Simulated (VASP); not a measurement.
# InGaPdSe2 (I-4m2) in VASP: notebook, part 2 of 2

VASP 6.6.1. Earlier steps stand in the parts before.

### Step 4. Single point, PBE

This run uses another cell than the first one, of 22.91 Å³/atom.

INCAR reads:

```
ALGO     = Normal         # electronic algorithm
EDIFF    = 1E-6           # SCF threshold, eV
ENCUT    = 500            # plane-wave cutoff, eV
GGA      = PE             # functional
GGA_COMPAT= False        
ISIF     = 2              # what is computed and relaxed
ISMEAR   = 0              # smearing method
LASPH    = True           # aspherical terms in the spheres
LCHARG   = False          # write CHGCAR
LREAL    = False          # projectors in reciprocal space
LWAVE    = False          # write WAVECAR
NBANDS   = 32             # bands
NELM     = 120            # most SCF steps
PREC     = Accurate       # precision mode
SIGMA    = 0.1            # smearing width, eV
```

KPOINTS reads:

```
k-points
0
Gamma
  12 12 12
```

POSCAR reads:

```
InGaPdSe2
1.0
   -1.9944689938      1.9944689938      7.1988150653
    1.9944689938     -1.9944689938      7.1988150653
    1.9944689938      1.9944689938     -7.1988150653
In Ga Pd Se
1 1 1 2
Direct
    0.2500000000      0.7500000000      0.5000000000
    0.0000000000      0.0000000000      0.0000000000
    0.7500000000      0.2500000000      0.5000000000
    0.6147863833      0.6147863833      0.0000000000
    0.3852136167      0.3852136167      0.0000000000
```

Potentials or basis: VASP PAW PBE potentials, release 64 (In_d, Ga_d, Pd, Se).

On the command line:

```console
$ cat potpaw_PBE.64/In_d/POTCAR potpaw_PBE.64/Ga_d/POTCAR potpaw_PBE.64/Pd/POTCAR potpaw_PBE.64/Se/POTCAR > POTCAR
$ mpirun -np 1 vasp_std > vasp.out
```

OUTCAR:

```text
EDIFF = 1E-6
   ENCUT = 500
   GGA = PE
   ISIF = 2
   ISMEAR = 0
   LASPH = True
   LREAL = False
   NELM = 120
   PREC = Accurate

 ion  position               nearest neighbor table
   1  0.250  0.750  0.500-   4 2.79   5 2.79   5 2.79   4 2.79   3 2.82   3 2.82   3 2.82   3 2.82

   2  0.000  0.000  0.000-
   3  0.750  0.250  0.500-   4 2.79   5 2.79   5 2.79   4 2.79   1 2.82   1 2.82   1 2.82   1 2.82

   4  0.615  0.615  0.000-   1 2.79   3 2.79   1 2.79   3 2.79
   5  0.385  0.385  0.000-   1 2.79   3 2.79   1 2.79   3 2.79

  LATTYP: Found a body centered tetragonal cell.
 ALAT       =     3.9889379876
 C/A-ratio  =     3.6093893100

  Lattice vectors:

 A1 = (  -1.9944689938,   1.9944689938,   7.1988150653)
 A2 = (   1.9944689938,  -1.9944689938,   7.1988150653)
 A3 = (   1.9944689938,   1.9944689938,  -7.1988150653)

Analysis of symmetry for initial positions (statically):
=====================================================================
 Subroutine PRICEL returns:
 Original cell was already a primitive cell.
[... 170 lines left out ...]
  ext. energy  EPLUGINS =         0.00000000
  ---------------------------------------------------
  free energy    TOTEN  =       -18.72921506 eV

  energy without entropy =      -18.72729604  energy(sigma->0) =      -18.72825555

 E-fermi :   5.4128     XC(G=0): -10.1357

 val. band max:        5.3852126464   @ k =  -0.0833   0.2500   0.0833
 cond. band min:       5.4151459352   @ k =  -0.1667   0.1667   0.0000
 fundamental gap:      0.0299332888
 Fermi energy:         5.4128255714

 k-point     1 :       0.0000    0.0000    0.0000
  band No.  band energies     occupation
      1      -9.6183      2.00000
      2      -9.5075      2.00000
      3      -9.5031      2.00000
      4      -9.4954      2.00000
      5      -9.4954      2.00000
      6      -9.4857      2.00000
[... 829 lines left out ...]
     31      11.0089      0.00000
     32      11.4215      0.00000

 [... further k-points ...]
[... 5 lines left out ...]
  --------------------------------------------------------------------------------------
  -------------------------------------------------------------------------------------
  Total        0.0082713      0.0082713      0.0216589      0.0000000      0.0000000      0.0000000
  in kB        0.1156932      0.1156932      0.3029503      0.0000000      0.0000000      0.0000000
  external PRESSURE =       0.1781123 kB  Pullay stress =       0.0000000 kB

 VOLUME and BASIS-vectors are now :
 -----------------------------------------------------------------------------
  energy-cutoff  :      500.00
  volume of cell :      114.54
      direct lattice vectors                 reciprocal lattice vectors
    -1.994468994  1.994468994  7.198815065     0.000000000  0.250693293  0.069455875
     1.994468994 -1.994468994  7.198815065     0.250693293  0.000000000  0.069455875
     1.994468994  1.994468994 -7.198815065     0.250693293  0.250693293  0.000000000

 POSITION                                       TOTAL-FORCE (eV/Angst)
 -----------------------------------------------------------------------------------
      1.99447      0.00000      3.59941        -0.000000      0.000000      0.000000
      0.00000      0.00000      0.00000        -0.000000      0.000000      0.000000
      0.00000      1.99447      3.59941        -0.000000      0.000000      0.000000
      0.00000      0.00000      8.85147         0.000000     -0.000000     -0.009659
      0.00000      0.00000      5.54616         0.000000     -0.000000      0.009659
 -----------------------------------------------------------------------------------
    total drift:                               -0.000000      0.000000      0.000000

  FREE ENERGIE OF THE ION-ELECTRON SYSTEM (eV)
  ---------------------------------------------------
  free  energy   TOTEN  =       -18.7292150568 eV

  energy  without entropy=      -18.7272960399  energy(sigma->0) =      -18.72825555
```

It took 29 min on 1 thread of Oxide Virtual Turin-like, shared host; peak memory 0.87 GiB.

What came out:

| Item | Value |
| --- | --- |
| Free energy | -18.7292 eV |
| Pressure | 0.0 GPa |
| Largest force | 0.010 eV/Å |
| Band gap on the k mesh | zero (bands 24 and 25 overlap by 0.13 eV) |

Forces on the atoms (eV/Å):
```
In   0.000  0.000  0.000
Ga   0.000  0.000  0.000
Pd   0.000  0.000  0.000
Se   0.000  0.000 -0.010
Se   0.000  0.000  0.010
```

Levels at points of the mesh, in eV from the Fermi level:
| k point | band 22 | band 23 | band 24 | band 25 | band 26 | band 27 |
| --- | --- | --- | --- | --- | --- | --- |
| (0.00, 0.00, 0.00) | -1.29 | -0.66 | -0.66 | 1.00 | 1.15 | 4.01 |
| (0.50, 0.00, 0.00) | -1.21 | -0.80 | -0.28 | 0.14 | 2.17 | 2.75 |
| (0.50, 0.50, 0.00) | -2.12 | -2.01 | -1.61 | 0.49 | 1.54 | 1.89 |
| (0.50, 0.50, 0.50) | -2.01 | -0.12 | -0.12 | 0.08 | 2.82 | 2.82 |

Caveat: spin-orbit coupling is left out, which moves the levels of the heavy elements.

### Step 5. Single point, PBE (21.38 Å³/atom)

This run uses another cell than the first one, of 21.38 Å³/atom.

INCAR reads:

```
PREC = Accurate
ENCUT = 500
EDIFF = 1E-6
ISMEAR = 0
SIGMA = 0.1
LREAL = False
LASPH = True
NELM = 120
ALGO = Normal
ISIF = 2
LWAVE = False
LCHARG = True
GGA = PE
LELF = True
LVHAR = True
NBANDS = 32
GGA_COMPAT = False
```

KPOINTS reads:

```
regular mesh
0
Gamma
  12 12 12
```

POSCAR reads:

```
InGaPdSe2
1.0
   -1.9093605612      1.9093605612      7.3317324178
    1.9093605612     -1.9093605612      7.3317324178
    1.9093605612      1.9093605612     -7.3317324178
In Ga Pd Se
1 1 1 2
Direct
    0.0000000000      0.0000000000      0.0000000000
    0.7500000000      0.2500000000      0.5000000000
    0.2500000000      0.7500000000      0.5000000000
    0.6211703441      0.6211703441      0.0000000000
    0.3788296559      0.3788296559      0.0000000000
```

On the command line:

```console
$ cat potpaw_PBE.64/In_d/POTCAR potpaw_PBE.64/Ga_d/POTCAR potpaw_PBE.64/Pd/POTCAR potpaw_PBE.64/Se/POTCAR > POTCAR
$ mpirun -np 1 vasp_std > vasp.out
```

Wall time 38 min (1 thread of Oxide Virtual Turin-like, shared host); peak memory 0.88 GiB.

Results (log left out):

```yaml
Free_energy: -19.0015 eV
Pressure: 1.6 GPa
Largest_force: 0.019 eV/Å
Band_gap_on_the_k_mesh: zero (bands 24 and 25 overlap by 0.39 eV)
```

Forces in eV/Å, atoms in the order of the input:
```
In   0.000  0.000  0.000
Ga   0.000  0.000  0.000
Pd   0.000  0.000  0.000
Se   0.000  0.000 -0.019
Se   0.000  0.000  0.019
```

Stress tensor (GPa, compression positive):
```
1.52 0.00 0.00
0.00 1.52 0.00
0.00 0.00 1.62
```

Levels at points of the mesh, in eV from the Fermi level:
| k point | band 20 | band 21 | band 22 | band 23 | band 24 | band 25 | band 26 | band 27 | band 28 | band 29 |
| --- | --- | --- | --- | --- | --- | --- | --- | --- | --- | --- |
| (0.00, 0.00, 0.00) | -2.48 | -2.36 | -1.89 | -0.64 | -0.64 | 1.41 | 1.42 | 3.63 | 3.63 | 3.81 |
| (0.50, 0.00, 0.00) | -2.53 | -2.06 | -1.19 | -0.86 | -0.32 | -0.25 | 2.32 | 2.75 | 4.09 | 4.55 |
| (0.50, 0.50, 0.00) | -2.76 | -2.69 | -2.29 | -2.26 | -1.94 | 0.01 | 1.45 | 1.59 | 1.86 | 2.16 |
| (0.50, 0.50, 0.50) | -2.75 | -2.50 | -1.58 | -0.14 | -0.14 | -0.13 | 2.69 | 2.69 | 3.11 | 3.88 |

Caveat: spin-orbit coupling is left out, which moves the levels of the heavy elements.

### Step 6. Overview

```tsv
cell	k mesh	smearing	gap on the mesh (eV)	pressure (GPa)	largest force (eV/Å)
a = 7.870 Å, angles 151.6, 151.6, 40.6°, 5 atoms, atomic positions A	4 × 4 × 4	gaussian 0.15 eV	none	0.4	0.01
a = 8.008 Å, angles 151.9, 151.9, 40.1°, 5 atoms, atomic positions B	12 × 12 × 12	gaussian 0.1 eV	none	-1.1	0.01
a = 7.732 Å, angles 150.1, 150.1, 42.8°, 5 atoms, atomic positions C	12 × 12 × 12	gaussian 0.1 eV	none	0.0	0.01
a = 7.813 Å, angles 151.7, 151.7, 40.4°, 5 atoms, atomic positions D	12 × 12 × 12	gaussian 0.1 eV	none	1.6	0.02
```

Alike in all rows: task single point; level PBE; potentials or basis VASP PAW PBE potentials, release 64 (In_d, Ga_d, Pd, Se); no spin polarisation; cutoff (eV) 500.

Caveats: some runs use coarse meshes; spin-orbit coupling is left out, which moves the levels of the heavy elements.

Absolute energies hang on the potentials; compare differences alone.

The gap in the log of VASP goes by the Fermi energy; the results here count the filled bands.